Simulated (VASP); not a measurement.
CsH:

```
Cs H
1.0
     4.36823    0.00000    0.00000
    -2.18411    3.78300    0.00000
     0.00000    0.00000    7.84906
Cs H
2 2
Cartesian
  0.0000 0.0000 0.0000
  0.0000 0.0000 3.9245
  0.0000 2.5220 1.9623
  2.1841 1.2610 5.8868
```

Base run:

* Program: VASP 6.6.1
* Functional: PBE
* Potentials or basis: VASP PAW PBE potentials, release 64 (Cs_sv, H)
* Cutoff: 500 eV
* k mesh: 5 × 5 × 5
* Occupations: gaussian, width 0.01 eV
* Spin: no spin polarisation

Its results: band gap on the k mesh 2.65 eV (least direct gap 2.70 eV); pressure 0.3 GPa.

Question: The run is repeated on the same cell with these changes: k mesh from 5 × 5 × 5 to 4 × 4 × 4. What comes out?

Answer: Band gap on the k mesh 2.27 eV; pressure 0.3 GPa.

Caveats: spin-orbit coupling is left out, which moves the levels of the heavy elements.

A k mesh can miss the band edges.

Of two timed runs behind this (PBE single point; inputs of 4 atoms), the shorter needed 17 s of wall time and the longer 27 s, on one MPI rank of Intel Xeon 8481C. Launch command: `mpirun -np 1 vasp_std > vasp.out`. The hosts were shared with other jobs.
